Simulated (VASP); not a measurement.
# Ta in VASP: further runs

Runs on Ta. Level: PBE+D3(BJ). Tasks: single point.

Program: VASP 6.6.1. These are calculated values, not measurements. Logs are shortened: lines on timing, memory, paths and dates and some standing lists are left out, and cuts for length are marked.

### Step 1. The cell of the first run

The cell holds a slab with vacuum, 6 atoms: a = 4.646 Å, b = 4.646 Å, c = 21.486 Å, α = 90.00°, β = 90.00°, γ = 120.00°.

### Step 2. Single point, PBE+D3(BJ)

INCAR

```
SYSTEM = Ta
ALGO = Normal ; DIPOL = 0.5 0.5 0.293
EDIFF = 1E-6 ; ENCUT = 400
GGA = PE ; GGA_COMPAT = .False.
IDIPOL = 3 ; ISIF = 2
ISMEAR = 0 ; IVDW = 12
LASPH = .True. ; LCHARG = .False.
LDIPOL = .True. ; LREAL = .False.
LWAVE = .False. ; NBANDS = 42
NELM = 120 ; NELMDL = -8
PREC = Accurate ; SIGMA = 0.1
```

KPOINTS

```
k-points
0
Gamma
  6 6 1
  0 0 0
```

POSCAR

```
Ta
1.0
    4.6456887174      0.0000000000      0.0000000000
   -2.3228443587      4.0232844473      0.0000000000
    0.0000000000      0.0000000000     21.4864858301
Ta
6
Direct
    0.6666666667      0.3333333333      0.1861635277
    0.3333333333      0.6666666667      0.2302981175
    0.0000000000      0.0000000000      0.2744327073
    0.6666666667      0.3333333333      0.3174995567
    0.3333333333      0.6666666667      0.3562983190
    0.0000000000      0.0000000000      0.3949685350
```

Potentials or basis: VASP PAW PBE potentials, release 64 (Ta_pv).

The run is started by

```
> cat potpaw_PBE.64/Ta_pv/POTCAR > POTCAR
> mpirun -np 1 vasp_std > vasp.out
```

OUTCAR:

```text
SYSTEM = Ta
   EDIFF = 1E-6
   ENCUT = 400
   GGA = PE
   ISIF = 2
   ISMEAR = 0
   IVDW = 12
   LASPH = .True.
   LREAL = .False.
   NELM = 120
   NELMDL = -8
   PREC = Accurate
 IVDW          = 12

 ion  position               nearest neighbor table
   1  0.667  0.333  0.186-   4 2.82   2 2.84   2 2.84   2 2.84   3 3.28   3 3.28   3 3.28
   2  0.333  0.667  0.230-   5 2.71   1 2.84   1 2.84   3 2.84   3 2.84   3 2.84   1 2.84   4 3.27
                             4 3.27   4 3.27
   3  0.000  0.000  0.274-   6 2.59   4 2.84   4 2.84   4 2.84   2 2.84   2 2.84   2 2.84   5 3.21
                             5 3.21   5 3.21   1 3.28   1 3.28   1 3.28
   4  0.667  0.333  0.317-   5 2.81   5 2.81   5 2.81   1 2.82   3 2.84   3 2.84   3 2.84   6 3.16
                             6 3.16   6 3.16   2 3.27   2 3.27   2 3.27
   5  0.333  0.667  0.356-   2 2.71   6 2.81   6 2.81   6 2.81   4 2.81   4 2.81   4 2.81   3 3.21
                             3 3.21   3 3.21
   6  0.000  0.000  0.395-   3 2.59   5 2.81   5 2.81   5 2.81   4 3.16   4 3.16   4 3.16

  LATTYP: Found a hexagonal cell.
 ALAT       =     4.6456887174
 C/A-ratio  =     4.6250377796

  Lattice vectors:

 A1 = (   4.6456887174,   0.0000000000,   0.0000000000)
 A2 = (  -2.3228443587,   4.0232844473,   0.0000000000)
 A3 = (   0.0000000000,   0.0000000000,  21.4864858301)

Analysis of symmetry for initial positions (statically):
=====================================================================
 Subroutine PRICEL returns:
 Original cell was already a primitive cell.

 Routine SETGRP: Setting up the symmetry group for a
 hexagonal supercell.

 Subroutine GETGRP returns: Found  6 space group operations
 (whereof  6 operations were pure point group operations)
 out of a pool of 24 trial point group operations.

The static configuration has the point symmetry C_3v.

Analysis of symmetry for dynamics (positions and initial velocities):
=====================================================================
 Subroutine PRICEL returns:
 Original cell was already a primitive cell.

 Routine SETGRP: Setting up the symmetry group for a
 hexagonal supercell.

 Subroutine GETGRP returns: Found  6 space group operations
 (whereof  6 operations were pure point group operations)
 out of a pool of 24 trial point group operations.

The dynamic configuration has the point symmetry C_3v.

 Subroutine INISYM returns: Found  6 space group operations
 (whereof  6 operations are pure point group operations),
 and found     1 'primitive' translations

----------------------------------------------------------------------------------------

                                     Primitive cell

  volume of cell :     401.6023

  direct lattice vectors                    reciprocal lattice vectors
     4.645688717  0.000000000  0.000000000     0.215253337  0.124276572  0.000000000
    -2.322844359  4.023284447  0.000000000     0.000000000  0.248553144  0.000000000
     0.000000000  0.000000000 21.486485830     0.000000000  0.000000000  0.046540882

  length of vectors
     4.645688717  4.645688717 21.486485830     0.248553144  0.248553144  0.046540882

  position of ions in fractional coordinates (direct lattice)
     0.666666667  0.333333333  0.186163528
     0.333333333  0.666666667  0.230298117
     0.000000000  0.000000000  0.274432707
     0.666666667  0.333333333  0.317499557
     0.333333333  0.666666667  0.356298319
     0.000000000  0.000000000  0.394968535

  ion indices of the primitive-cell ions
   primitive index   ion index
                 1           1
                 2           2
                 3           3
                 4           4
                 5           5
                 6           6

----------------------------------------------------------------------------------------

 KPOINTS: k-points

Automatic generation of k-mesh.
 Grid dimensions read from file:
 generate k-points for:    6    6    1

 Generating k-lattice:

  Cartesian coordinates                     Fractional coordinates (reciprocal lattice)
     0.035875556  0.020712762  0.000000000     0.166666667  0.000000000  0.000000000
     0.000000000  0.041425524  0.000000000     0.000000000  0.166666667  0.000000000
     0.000000000  0.000000000  0.046540882     0.000000000  0.000000000  1.000000000

  Length of vectors
     0.041425524  0.041425524  0.046540882

  Shift w.r.t. Gamma in fractional coordinates (k-lattice)
     0.000000000  0.000000000  0.000000000

 Subroutine IBZKPT returns following result:
 ===========================================

 Found      7 irreducible k-points:

 Following reciprocal coordinates:
            Coordinates               Weight
  0.000000  0.000000  0.000000      1.000000
  0.166667 -0.000000  0.000000      6.000000
  0.333333  0.000000  0.000000      6.000000
  0.500000  0.000000  0.000000      3.000000
  0.166667  0.166667  0.000000      6.000000
  0.333333  0.166667  0.000000     12.000000
  0.333333  0.333333  0.000000      2.000000
   k-points           NKPTS =      7   k-points in BZ     NKDIM =      7   number of bands    NBANDS=     42
   number of dos      NEDOS =    301   number of ions     NIONS =      6
   total plane-waves  NPLWV = 126000
   dimension x,y,z NGX =    30 NGY =   30 NGZ =  140
   dimension x,y,z NGXF=    60 NGYF=   60 NGZF=  280
   ions per type =               6
   NGX,Y,Z   is equivalent  to a cutoff of  10.74, 10.74, 10.83 a.u.
   NGXF,Y,Z  is equivalent  to a cutoff of  21.47, 21.47, 21.66 a.u.
 SYSTEM =  Ta
   PREC   = accura    normal or accurate (medium, high low for compatibility)
   ISTART =      0    job   : 0-new  1-cont  2-samecut
   ICHARG =      2    charge: 1-file 2-atom 10-const
   ISPIN  =      1    spin polarized calculation?
   LNONCOLLINEAR =      F non collinear calculations
   LSORBIT =      F    spin-orbit coupling
   LASPH  =      T    aspherical Exc in radial PAW
   ENCUT  =  400.0 eV  29.40 Ry    5.42 a.u.   7.58  7.58 35.04*2*pi/ulx,y,z
   NELM   =    120;   NELMIN=  2; NELMDL= -8     # of ELM steps
   EDIFF  = 0.1E-05   stopping-criterion for ELM
   LREAL  =      F    real-space projection
   EDIFFG = 0.1E-04   stopping-criterion for IOM
   NSW    =      0    number of steps for IOM
   IBRION =     -1    ionic relax: 0-MD 1-quasi-New 2-CG
   NFREE  =      0    steps in history (QN), initial steepest desc. (CG)
   ISIF   =      2    stress and relaxation
   ISYM   =      2    0-nonsym 1-usesym 2-fastsym
   POTIM  = 0.5000    time-step for ionic-motion
   TEBEG  =    0.0;   TEEND  =   0.0 temperature during run
   PSTRESS=    0.0 pullay stress
   NELECT =      66.0000    total number of electrons
   NUPDOWN=      -1.0000    fix difference up-down
   EMIN   =  10.00;   EMAX   =-10.00  energy-range for DOS
   EFERMI =   0.00;   METHOD = LEGACY
   ISMEAR =     0;   SIGMA  =   0.10  broadening in eV -4-tet -1-fermi 0-gaus
   EFERMI_NEDOS =   21; number of points for ismear=-14 and -15
   IALGO  =     38    algorithm
   IMIX   =      4    mixing-type and parameters
     AMIX     =   0.40;   BMIX     =  1.00
     AMIX_MAG =   1.60;   BMIX_MAG =  1.00
  volume/ion in A,a.u.               =      66.93       451.69
  Fermi-wavevector in a.u.,A,eV,Ry     =   0.896721  1.694557 10.940564  0.804109
  Thomas-Fermi vector in A             =   2.019215
   LORBIT       =      0    0 simple, 1 ext, 2 COOP (PROOUT), +10 PAW based schemes
   GGA     = PE    functional components
   LHFCALC =     F    Hartree Fock is set to
   AEXX    =    0.0000 exact exchange contribution
   IVDW    =    12    specifies the selected vdW correction
   LEPSILON=     F    determine dielectric tensor
   LRPA    =     F    only Hartree local field effects (RPA)
 non-spin polarized calculation
 Gauss-broadening in eV      SIGMA  =   0.10
  energy-cutoff  :      400.00
  volume of cell :      401.60
 maximum number of plane-waves:      7337
   NGX = 15   NGY = 15   NGZ = 71

 dipolmoment           0.000000      0.000000     -0.000463 electrons x Angstroem

 number of electron      65.9999998 magnetization

 dipolmoment           0.000000      0.000000      0.018100 electrons x Angstroem

 Free energy of the ion-electron system (eV)
  ---------------------------------------------------
  ext. energy  EPLUGINS =         0.00000000
  ---------------------------------------------------
  free energy    TOTEN  =       -64.17261412 eV

  energy without entropy =      -64.14780317  energy(sigma->0) =      -64.16020865

 E-fermi :  -0.9460     XC(G=0):  -4.4390

 val. band max:       -0.9479899191   @ k =   0.3333   0.3333   0.0000
 cond. band min:      -0.9156814671   @ k =   0.0000   0.0000   0.0000
 fundamental gap:      0.0323084520
 Fermi energy:        -0.9460135189

 k-point     1 :       0.0000    0.0000    0.0000
  band No.  band energies     occupation
      1     -35.6404      2.00000
      2     -35.5166      2.00000
      3     -35.3214      2.00000
      4     -35.3214      2.00000
      5     -35.1826      2.00000
      6     -35.1826      2.00000
[... 34 lines left out ...]
     41       1.6360      0.00000
     42       1.6360      0.00000

 k-point     2 :       0.1667   -0.0000    0.0000
  band No.  band energies     occupation
      1     -35.6487      2.00000
      2     -35.5321      2.00000
      3     -35.3665      2.00000
      4     -35.3368      2.00000
      5     -35.2615      2.00000
      6     -35.2311      2.00000
[... 34 lines left out ...]
     41       1.5217      0.00000
     42       1.5850      0.00000

 k-point     3 :       0.3333    0.0000    0.0000
  band No.  band energies     occupation
      1     -35.6678      2.00000
      2     -35.5677      2.00000
      3     -35.4515      2.00000
      4     -35.3203      2.00000
      5     -35.3004      2.00000
      6     -35.2131      2.00000
[... 132 lines left out ...]
      4     -35.3265      2.00000
      5     -35.2929      2.00000
      6     -35.2065      2.00000
[... 34 lines left out ...]
     41       1.0891      0.00000
     42       1.3668      0.00000

 k-point     7 :       0.3333    0.3333    0.0000
  band No.  band energies     occupation
      1     -35.6774      2.00000
      2     -35.6189      2.00000
      3     -35.3713      2.00000
      4     -35.2980      2.00000
      5     -35.2835      2.00000
      6     -35.2694      2.00000
[... 34 lines left out ...]
     41       1.0035      0.00000
     42       1.0644      0.00000

------------------------ aborting loop because EDIFF is reached ----------------------------------------

 vacuum level on the upper side and lower side of the slab       (xc-potential included)        -0.066        -0.227

 Edisp (eV)   -2.24425

 E8    (eV) :    -1.2338

  FORCE on cell =-STRESS in cart. coord.  units (eV):
  Direction    XX          YY          ZZ          XY          YZ          ZX
  --------------------------------------------------------------------------------------
  -------------------------------------------------------------------------------------
  Total      -5.00411    -5.00411    -3.47046    -0.00000    -0.00000     0.00000
  in kB     -19.96372   -19.96372   -13.84526    -0.00000    -0.00000     0.00000
  external pressure =      -17.92 kB  Pullay stress =        0.00 kB

 VOLUME and BASIS-vectors are now :
 -----------------------------------------------------------------------------
  energy-cutoff  :      400.00
  volume of cell :      401.60
      direct lattice vectors                 reciprocal lattice vectors
     4.645688717  0.000000000  0.000000000     0.215253337  0.124276572  0.000000000
    -2.322844359  4.023284447  0.000000000     0.000000000  0.248553144  0.000000000
     0.000000000  0.000000000 21.486485830     0.000000000  0.000000000  0.046540882

 POSITION                                       TOTAL-FORCE (eV/Angst)
 -----------------------------------------------------------------------------------
      2.32284      1.34109      4.00000         0.000000      0.000000      1.875810
     -0.00000      2.68219      4.94830        -0.000000      0.000000     -0.167690
      0.00000      0.00000      5.89659         0.000000     -0.000000     -1.715079
      2.32284      1.34109      6.82195        -0.000000      0.000000     -0.006509
     -0.00000      2.68219      7.65560         0.000000      0.000000      0.008570
      0.00000      0.00000      8.48649        -0.000000      0.000000      0.004898
 -----------------------------------------------------------------------------------
    total drift:                               -0.000000      0.000000      0.001889

  FREE ENERGIE OF THE ION-ELECTRON SYSTEM (eV)
  ---------------------------------------------------
  free  energy   TOTEN  =       -66.4168675783 eV

  energy  without entropy=      -66.3920566191  energy(sigma->0) =      -66.40446210

 vacuum level on the upper side and lower side of the slab         2.535         2.372
```

It took 5.6 min on 1 thread of Intel Xeon 8481C, shared host; peak memory 0.35 GiB.

What came out:

| Item | Value |
| --- | --- |
| Free energy | -66.4169 eV |
| Largest force | 1.876 eV/Å |
| Dispersion energy per atom | -0.374 eV |

Forces in eV/Å, atoms in the order of the input:
```
Ta   0.000  0.000  1.876
Ta   0.000  0.000 -0.168
Ta   0.000  0.000 -1.715
Ta   0.000  0.000 -0.007
Ta   0.000  0.000  0.009
Ta   0.000  0.000  0.005
```

Levels at points of the mesh, in eV from the Fermi level:
```
           k point  band 29  band 30  band 31  band 32  band 33  band 34  band 35  band 36  band 37  band 38
(0.00, 0.00, 0.00)    -1.07    -0.91    -0.91    -0.32    -0.32     0.03     0.19     0.26     0.26     2.29
(0.50, 0.00, 0.00)    -1.37    -0.93    -0.87    -0.50    -0.20     0.18     0.34     0.93     1.10     1.22
```

Caveat: spin-orbit coupling is left out, which moves the levels of the heavy elements.

### Step 3. Single point, PBE+D3(BJ)

This run uses another cell than the first one.

INCAR

```
ALGO = Normal
DIPOL = 0.5 0.5 0.496
EDIFF = 1E-6
ENCUT = 400
GGA = PE
GGA_COMPAT = False
IDIPOL = 3
ISIF = 2
ISMEAR = 0
IVDW = 12
LASPH = True
LCHARG = False
LDIPOL = True
LREAL = False
LWAVE = False
NBANDS = 42
NELM = 120
NELMDL = -8
PREC = Accurate
SIGMA = 0.1
```

KPOINTS

```
k-points
0
Gamma
  6 6 1
```

POSCAR

```
Ta
1.0
    4.6456887174      0.0000000000      0.0000000000
   -2.3228443587      4.0232844473      0.0000000000
    0.0000000000      0.0000000000     18.7414861922
Ta
6
Direct
    0.6666666667      0.3333333333      0.3735029297
    0.3333333333      0.6666666667      0.4241017578
    0.0000000000      0.0000000000      0.4747005859
    0.6666666667      0.3333333333      0.5240752854
    0.3333333333      0.6666666667      0.5685567662
    0.0000000000      0.0000000000      0.6128908728
```

Potentials or basis: VASP PAW PBE potentials, release 64 (Ta_pv).

The run is started by

```
> cat potpaw_PBE.64/Ta_pv/POTCAR > POTCAR
> mpirun -np 1 vasp_std > vasp.out
```

It took 3 min on 1 thread of Intel Xeon 8481C, shared host; peak memory 0.33 GiB.

It converged, with:

```yaml
Free_energy: -66.4209 eV
Largest_force: 1.877 eV/Å
Dispersion_energy_per_atom: -0.375 eV
```

Forces on the atoms (eV/Å):
```
Ta   0.000  0.000  1.877
Ta   0.000  0.000 -0.168
Ta   0.000  0.000 -1.716
Ta   0.000  0.000 -0.007
Ta   0.000  0.000  0.009
Ta   0.000  0.000  0.005
```

Levels at points of the mesh, in eV from the Fermi level:
```csv
k point,band 30,band 31,band 32,band 33,band 34,band 35,band 36,band 37
"(0.00, 0.00, 0.00)",-0.91,-0.91,-0.32,-0.32,0.03,0.19,0.26,0.26
"(0.50, 0.00, 0.00)",-0.93,-0.87,-0.50,-0.20,0.18,0.34,0.93,1.10
```

Caveat: spin-orbit coupling is left out, which moves the levels of the heavy elements.
